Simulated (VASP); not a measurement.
# B3As5 (I-43m) in VASP: relaxation of cell and atoms with PBE

Aim: the relaxation of cell and atoms of B3As5 with PBE.

Everything below comes from runs of VASP 6.6.1. Logs are shortened: lines on timing, memory, paths and dates and some standing lists are left out, and cuts for length are marked.

### 1 The cell of the first run

It takes space group I-43m (No. 217, cubic). The conventional cell has a = 6.796 Å, b = 6.796 Å, c = 6.796 Å, α = 90.00°, β = 90.00°, γ = 90.00°. Within 3.7 Å of B (site symmetry -42m) lie 10 As at 2.79 to 3.40 Å and 4 B at 3.40 Å. As (site symmetry 3m) has 1 As at 2.27 Å and 3 B at 2.79 Å within 3.0 Å. Within 3.0 Å of As (site symmetry -43m) lie 4 As at 2.27 Å.

The cell was generated, and may not be a known phase.

### 2 Relaxation of cell and atoms, PBE

Input file INCAR:

```
SYSTEM = B3As5
ALGO = Normal ; EDIFF = 1E-7
EDIFFG = -0.08 ; ENCUT = 500
GGA = PE ; GGA_COMPAT = .False.
IBRION = 2 ; ISIF = 3
ISMEAR = 0 ; LASPH = .True.
LCHARG = .False. ; LREAL = .False.
LWAVE = .False. ; NELM = 120
NELMIN = 4 ; NSW = 36
PREC = Accurate ; SIGMA = 0.2
```

Input file KPOINTS:

```
k-points
0
Gamma
  4 4 4
  0 0 0
```

Input file POSCAR:

```
B3As5
1.0
   -3.3981122800      3.3981122800      3.3981122800
    3.3981122800     -3.3981122800      3.3981122800
    3.3981122800      3.3981122800     -3.3981122800
B As
3 5
Direct
    0.0000000000      0.5000000000      0.5000000000
    0.5000000000      0.0000000000      0.5000000000
    0.5000000000      0.5000000000      0.0000000000
    0.3857361100      0.3857361100      0.3857361100
    0.0000000000      0.0000000000      0.6142638900
    0.0000000000      0.6142638900      0.0000000000
    0.6142638900      0.0000000000      0.0000000000
    0.0000000000      0.0000000000      0.0000000000
```

Potentials or basis: VASP PAW PBE potentials, release 64 (B, As).

Command:

```bash
cat potpaw_PBE.64/B/POTCAR potpaw_PBE.64/As/POTCAR > POTCAR
mpirun -np 1 vasp_std > vasp.out
```

OUTCAR:

```text
SYSTEM = B3As5
   EDIFF = 1E-7
   EDIFFG = -0.08
   ENCUT = 500
   GGA = PE
   IBRION = 2
   ISIF = 3
   ISMEAR = 0
   LASPH = .True.
   LREAL = .False.
   NELM = 120
   NELMIN = 4
   NSW = 36
   PREC = Accurate

 ion  position               nearest neighbor table
   1  0.000  0.500  0.500-
   2  0.500  0.000  0.500-
   3  0.500  0.500  0.000-
   4  0.386  0.386  0.386-   8 2.27
   5  0.000  0.000  0.614-   8 2.27
   6  0.000  0.614  0.000-   8 2.27
   7  0.614  0.000  0.000-   8 2.27
   8  0.000  0.000  0.000-   4 2.27   5 2.27   6 2.27   7 2.27

  LATTYP: Found a body centered cubic cell.
 ALAT       =     6.7962245600

  Lattice vectors:

 A1 = (  -3.3981122800,   3.3981122800,   3.3981122800)
 A2 = (   3.3981122800,  -3.3981122800,   3.3981122800)
 A3 = (   3.3981122800,   3.3981122800,  -3.3981122800)

Analysis of symmetry for initial positions (statically):
=====================================================================
 Subroutine PRICEL returns:
 Original cell was already a primitive cell.

 Routine SETGRP: Setting up the symmetry group for a
 body centered cubic supercell.

 Subroutine GETGRP returns: Found 24 space group operations
 (whereof 24 operations were pure point group operations)
 out of a pool of 48 trial point group operations.

The static configuration has the point symmetry T_d .

Analysis of symmetry for dynamics (positions and initial velocities):
=====================================================================
 Subroutine PRICEL returns:
 Original cell was already a primitive cell.

 Routine SETGRP: Setting up the symmetry group for a
 body centered cubic supercell.

 Subroutine GETGRP returns: Found 24 space group operations
 (whereof 24 operations were pure point group operations)
 out of a pool of 48 trial point group operations.

The dynamic configuration has the point symmetry T_d .

 Subroutine INISYM returns: Found 24 space group operations
 (whereof 24 operations are pure point group operations),
 and found     1 'primitive' translations

----------------------------------------------------------------------------------------

                                     Primitive cell

  volume of cell :     156.9543

  direct lattice vectors                    reciprocal lattice vectors
    -3.398112280  3.398112280  3.398112280     0.000000000  0.147140518  0.147140518
     3.398112280 -3.398112280  3.398112280     0.147140518  0.000000000  0.147140518
     3.398112280  3.398112280 -3.398112280     0.147140518  0.147140518  0.000000000

  length of vectors
     5.885703119  5.885703119  5.885703119     0.208088116  0.208088116  0.208088116

  position of ions in fractional coordinates (direct lattice)
     0.000000000  0.500000000  0.500000000
     0.500000000  0.000000000  0.500000000
     0.500000000  0.500000000  0.000000000
     0.385736110  0.385736110  0.385736110
     0.000000000  0.000000000  0.614263890
     0.000000000  0.614263890  0.000000000
     0.614263890  0.000000000  0.000000000
     0.000000000  0.000000000  0.000000000

  ion indices of the primitive-cell ions
   primitive index   ion index
                 1           1
                 2           2
                 3           3
                 4           4
                 5           5
                 6           6
                 7           7
                 8           8

----------------------------------------------------------------------------------------

 KPOINTS: k-points

Automatic generation of k-mesh.
 Grid dimensions read from file:
 generate k-points for:    4    4    4

 Generating k-lattice:

  Cartesian coordinates                     Fractional coordinates (reciprocal lattice)
     0.000000000  0.036785129  0.036785129     0.250000000  0.000000000  0.000000000
     0.036785129  0.000000000  0.036785129     0.000000000  0.250000000  0.000000000
     0.036785129  0.036785129  0.000000000     0.000000000  0.000000000  0.250000000

  Length of vectors
     0.052022029  0.052022029  0.052022029

  Shift w.r.t. Gamma in fractional coordinates (k-lattice)
     0.000000000  0.000000000  0.000000000

 Subroutine IBZKPT returns following result:
 ===========================================

 Found      8 irreducible k-points:

 Following reciprocal coordinates:
            Coordinates               Weight
  0.000000  0.000000  0.000000      1.000000
  0.250000  0.000000  0.000000     12.000000
  0.500000  0.000000  0.000000      6.000000
  0.250000  0.250000  0.000000     24.000000
  0.250000  0.250000  0.250000      2.000000
 -0.250000  0.250000  0.250000      6.000000
  0.500000  0.500000  0.250000     12.000000
  0.500000  0.500000  0.500000      1.000000
   k-points           NKPTS =      8   k-points in BZ     NKDIM =      8   number of bands    NBANDS=     22
   number of dos      NEDOS =    301   number of ions     NIONS =      8
   total plane-waves  NPLWV = 110592
   dimension x,y,z NGX =    48 NGY =   48 NGZ =   48
   dimension x,y,z NGXF=    96 NGYF=   96 NGZF=   96
   ions per type =               3   5
   NGX,Y,Z   is equivalent  to a cutoff of  13.56, 13.56, 13.56 a.u.
   NGXF,Y,Z  is equivalent  to a cutoff of  27.12, 27.12, 27.12 a.u.
 SYSTEM =  B3As5
   PREC   = accura    normal or accurate (medium, high low for compatibility)
   ISTART =      0    job   : 0-new  1-cont  2-samecut
   ICHARG =      2    charge: 1-file 2-atom 10-const
   ISPIN  =      1    spin polarized calculation?
   LNONCOLLINEAR =      F non collinear calculations
   LSORBIT =      F    spin-orbit coupling
   LASPH  =      T    aspherical Exc in radial PAW
   ENCUT  =  500.0 eV  36.75 Ry    6.06 a.u.  10.73 10.73 10.73*2*pi/ulx,y,z
   NELM   =    120;   NELMIN=  4; NELMDL= -5     # of ELM steps
   EDIFF  = 0.1E-06   stopping-criterion for ELM
   LREAL  =      F    real-space projection
   EDIFFG = -.8E-01   stopping-criterion for IOM
   NSW    =     36    number of steps for IOM
   IBRION =      2    ionic relax: 0-MD 1-quasi-New 2-CG
   NFREE  =      1    steps in history (QN), initial steepest desc. (CG)
   ISIF   =      3    stress and relaxation
   ISYM   =      2    0-nonsym 1-usesym 2-fastsym
   POTIM  = 0.5000    time-step for ionic-motion
   TEBEG  =    0.0;   TEEND  =   0.0 temperature during run
   PSTRESS=    0.0 pullay stress
   NELECT =      34.0000    total number of electrons
   NUPDOWN=      -1.0000    fix difference up-down
   EMIN   =  10.00;   EMAX   =-10.00  energy-range for DOS
   EFERMI =   0.00;   METHOD = LEGACY
   ISMEAR =     0;   SIGMA  =   0.20  broadening in eV -4-tet -1-fermi 0-gaus
   EFERMI_NEDOS =   21; number of points for ismear=-14 and -15
   IALGO  =     38    algorithm
   IMIX   =      4    mixing-type and parameters
     AMIX     =   0.40;   BMIX     =  1.00
     AMIX_MAG =   1.60;   BMIX_MAG =  1.00
  volume/ion in A,a.u.               =      19.62       132.40
  Fermi-wavevector in a.u.,A,eV,Ry     =   0.983203  1.857985 13.152604  0.966689
  Thomas-Fermi vector in A             =   2.114344
   LORBIT       =      0    0 simple, 1 ext, 2 COOP (PROOUT), +10 PAW based schemes
   GGA     = PE    functional components
   LHFCALC =     F    Hartree Fock is set to
   AEXX    =    0.0000 exact exchange contribution
   IVDW    =     0    specifies the selected vdW correction
   LEPSILON=     F    determine dielectric tensor
   LRPA    =     F    only Hartree local field effects (RPA)
 conjugate gradient relaxation of ions
 non-spin polarized calculation
 Gauss-broadening in eV      SIGMA  =   0.20
  energy-cutoff  :      500.00
  volume of cell :      156.95
 maximum number of plane-waves:      4028
 NGX is ok and might be reduce to    48

--------------------------------------- Ionic step        1  -------------------------------------------

 number of electron      33.9999995 magnetization

 Free energy of the ion-electron system (eV)
  ---------------------------------------------------
  ext. energy  EPLUGINS =         0.00000000
  ---------------------------------------------------
  free energy    TOTEN  =       -30.22544272 eV

  energy without entropy =      -30.16283455  energy(sigma->0) =      -30.19413863

------------------------ aborting loop because EDIFF is reached ----------------------------------------

  FORCE on cell =-STRESS in cart. coord.  units (eV):
  Direction    XX          YY          ZZ          XY          YZ          ZX
  --------------------------------------------------------------------------------------
  -------------------------------------------------------------------------------------
  Total       -2.9398174     -2.9398174     -2.9398174      0.0000000      0.0000000     -0.0000000
  in kB      -30.0094314    -30.0094314    -30.0094314      0.0000000      0.0000000     -0.0000000
  external PRESSURE =     -30.0094314 kB  Pullay stress =       0.0000000 kB
[... 27 lines left out ...]
  energy  without entropy=      -30.1628345498  energy(sigma->0) =      -30.19413863

--------------------------------------- Ionic step        2  -------------------------------------------

 number of electron      34.0000002 magnetization

 E-fermi :   4.1332     XC(G=0):  -9.9765

 val. band max:        4.0367746139   @ k =   0.2500   0.2500   0.0000
 cond. band min:       4.2480387467   @ k =   0.5000   0.0000   0.0000
 fundamental gap:      0.2112641328
 Fermi energy:         4.1332343893

 k-point     1 :       0.0000    0.0000    0.0000
  band No.  band energies     occupation
      1     -10.3405      2.00000
      2      -6.1017      2.00000
      3      -6.1017      2.00000
      4      -6.1017      2.00000
      5      -5.0081      2.00000
      6      -1.3557      2.00000
[... 438 lines left out ...]
  energy  without entropy=      -32.5342488995  energy(sigma->0) =      -32.58409548

--------------------------------------- Ionic step        8  -------------------------------------------

 number of electron      33.9999999 magnetization

 Free energy of the ion-electron system (eV)
  ---------------------------------------------------
  ext. energy  EPLUGINS =         0.00000000
  ---------------------------------------------------
  free energy    TOTEN  =       -32.63628558 eV

  energy without entropy =      -32.53559512  energy(sigma->0) =      -32.58594035

 E-fermi :   6.5475     XC(G=0): -11.0805

 val. band max:        6.5232146169   @ k =   0.2500   0.2500   0.0000
 cond. band min:       6.6319436513   @ k =   0.5000   0.5000   0.2500
 fundamental gap:      0.1087290344
 Fermi energy:         6.5474962890

 k-point     1 :       0.0000    0.0000    0.0000
  band No.  band energies     occupation
      1      -8.9410      2.00000
      2      -3.4481      2.00000
      3      -3.4481      2.00000
      4      -3.4481      2.00000
      5      -2.7564      2.00000
      6      -0.5719      2.00000
[... 224 lines left out ...]
  FREE ENERGIE OF THE ION-ELECTRON SYSTEM (eV)
  ---------------------------------------------------
  free  energy   TOTEN  =       -32.6362855841 eV

  energy  without entropy=      -32.5355951189  energy(sigma->0) =      -32.58594035

 reached required accuracy - stopping structural energy minimisation
```

Wall time 3.9 min (1 thread of Intel Xeon (Emerald Rapids), shared host); peak memory 0.35 GiB.

Results:

| Item | Value |
| --- | --- |
| Free energy | -32.6363 eV |
| Relaxed volume | 14.72 Å³/atom |
| Relaxed cell | a = 5.348 Å, b = 5.348 Å, c = 5.348 Å, α = 109.47°, β = 109.47°, γ = 109.47° |
| Space group after relaxing (to 0.1 Å) | Im-3m (No. 229) |
| Energy gained by relaxing | 301.4 meV/atom |
| Ionic steps | 8 |
| Pressure after relaxing | -0.3 GPa |
| Largest force after relaxing | 0.017 eV/Å |
| Band gap on the k mesh | zero (bands 17 and 18 overlap by 2.09 eV) |

Forces on the atoms (eV/Å):
```
B    0.000  0.000  0.000
B    0.000  0.000  0.000
B    0.000  0.000  0.000
As  -0.010 -0.010 -0.010
As   0.010  0.010 -0.010
As   0.010 -0.010  0.010
As  -0.010  0.010  0.010
As   0.000  0.000  0.000
```

The path:
| step | energy change (eV) | largest force (eV/Å) | pressure (GPa) | volume (Å³) |
| --- | --- | --- | --- | --- |
| 1 | 0.0000 | 2.5354 | -3.00 | 156.95 |
| 2 | -1.1241 | 1.2961 | -5.25 | 148.75 |
| 3 | -2.1414 | 0.0378 | -5.90 | 134.91 |
| 4 | -2.3073 | 0.1879 | -4.73 | 128.81 |
| 5 | -2.3643 | 0.1700 | -3.54 | 124.48 |
| 6 | -2.4078 | 0.0080 | 0.89 | 116.11 |
| 7 | -2.4085 | 0.0400 | -1.01 | 118.79 |
| 8 | -2.4108 | 0.0169 | -0.31 | 117.72 |

Final structure:
```
B As
1.0
    -3.08744    3.08744    3.08744
     3.08744   -3.08744    3.08744
     3.08744    3.08744   -3.08744
B As
3 5
Direct
  0.00000 0.50000 0.50000
  0.50000 0.00000 0.50000
  0.50000 0.50000 0.00000
  0.49676 0.49676 0.49676
  0.00000 0.00000 0.50324
  0.00000 0.50324 0.00000
  0.50324 0.00000 0.00000
  0.00000 0.00000 0.00000
```

Levels at points of the mesh, in eV from the Fermi level:
```tsv
k point	band 13	band 14	band 15	band 16	band 17	band 18	band 19	band 20
(0.00, 0.00, 0.00)	-5.26	-1.94	-1.14	-1.14	-1.14	3.62	3.62	3.62
(0.50, 0.00, 0.00)	-2.33	-1.54	-1.53	-1.11	-0.93	-0.07	0.45	0.86
(0.50, 0.50, 0.50)	-2.25	-2.25	1.92	1.92	1.92	2.07	2.07	2.07
```

Caveat: the volume moved by over 15 % at a fixed basis, so the end points are rough.

The gap in the log of VASP goes by the Fermi energy; the results here count the filled bands.